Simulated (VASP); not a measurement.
Crystal: Ga2SiS.

```
CELL_PARAMETERS angstrom
3.68277 0.00000 0.00000
0.00000 3.68277 0.00000
0.00000 0.00000 5.20656
ATOMIC_POSITIONS crystal
Ga 0.00000 0.00000 0.00000
Ga 0.50000 0.50000 0.50000
Si 0.50000 0.50000 0.00000
S 0.00000 0.00000 0.50000
```

The cell was generated, and may not be a known phase.

```yaml
Program: VASP 6.6.1
Task: relaxation of cell and atoms
Functional: PBE
Potentials_or_basis: VASP PAW PBE potentials, release 64 (Ga_d, Si, S)
Cutoff: 500 eV
k_mesh: 4 × 4 × 3
Occupations: gaussian, width 0.15 eV
Spin: no spin polarisation
```

At the start: pressure 2.3 GPa; volume 17.65 Å³/atom.

Question: Where does the relaxation end?

Answer: Over 5 steps the energy falls by 5.0 meV/atom and the volume is 18.23 Å³/atom (+3.3 %); space group P4/mmm (No. 123, to 0.1 Å) before and after.

The path:
```csv
step,energy change (eV),largest force (eV/Å),pressure (GPa),volume (Å³)
1,0.0000,0.0000,2.35,70.62
2,-0.0185,0.0000,-0.51,73.29
3,-0.0188,0.0000,-0.14,72.95
4,-0.0188,0.0000,-0.20,73.00
5,-0.0199,0.0000,-0.05,72.92
```

Final structure:
```
CELL_PARAMETERS angstrom
3.73960 0.00000 0.00000
0.00000 3.73960 0.00000
0.00000 0.00000 5.21427
ATOMIC_POSITIONS crystal
Ga 0.00000 0.00000 0.00000
Ga 0.50000 0.50000 0.50000
Si 0.50000 0.50000 0.00000
S 0.00000 0.00000 0.50000
```

Caveat: the k points lie up to 0.42 Å⁻¹ apart in the final cell, too coarse for converged energies and pressures of a metal.

Run time: the PBE cell relaxation behind this (4 atoms in its input) took 1.9 min on one MPI rank of Intel Xeon 8259CL. Command: `mpirun -np 1 vasp_std > vasp.out`. The host was shared with other jobs.
